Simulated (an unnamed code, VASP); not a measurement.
**One calculation of Zn2S, two programs**

```xyz
6
Lattice="3.9260 0.0000 0.0000 0.0000 3.9260 0.0000 0.0000 0.0000 8.8771" Properties=species:S:1:pos:R:3 pbc="T T T"
Zn    1.9630    1.9630    0.0000
Zn    0.0000    0.0000    0.0000
Zn    1.9630    1.9630    4.4386
Zn    0.0000    0.0000    4.4386
S     1.9630    0.0000    7.4838
S     0.0000    1.9630    1.3933
```

Alike in both runs: functional PBE; k mesh 4 × 4 × 3; occupations gaussian, width 0.2 eV; no spin polarisation.

The unnamed code relaxed the structure, and its values are those at the end. VASP's run is a single point on that final structure, the one shown.

```csv
,VASP,unnamed code
version,VASP 6.6.1,unnamed code
potentials or method,"VASP PAW PBE potentials, release 64 (Zn, S)","scalar-relativistic, plane waves, PAW"
plane-wave cutoff (eV),500,420
valence electrons in the cell,60,60
```

```csv
,VASP,unnamed code,unnamed code less VASP
gap on the k mesh at the Fermi level (eV),none,none,-
pressure (GPa),0.1,0.1,-0.09
rms of the force components (eV/Å),0.012,0.005,-0.0068
```

A gap of «none» marks a metal or a gap that the smearing closes. With one functional, cell and mesh, what is left measures potentials, basis and numerics.

The k mesh is coarse, so the values compare programs but aren't converged.

Run times:

- unnamed code: 43 s of wall time on 1 thread of an Arm Neoverse V2, started by `dft run input.yaml --threads 1 --pin off --max-ram 2560MiB --backend cpu --events-out ev --progress --plain --runs-dir out`.

Each run was timed once on a shared host, so it is rough. The unnamed code's time covers its whole relaxation, of 10 steps. The unnamed code was a development build.
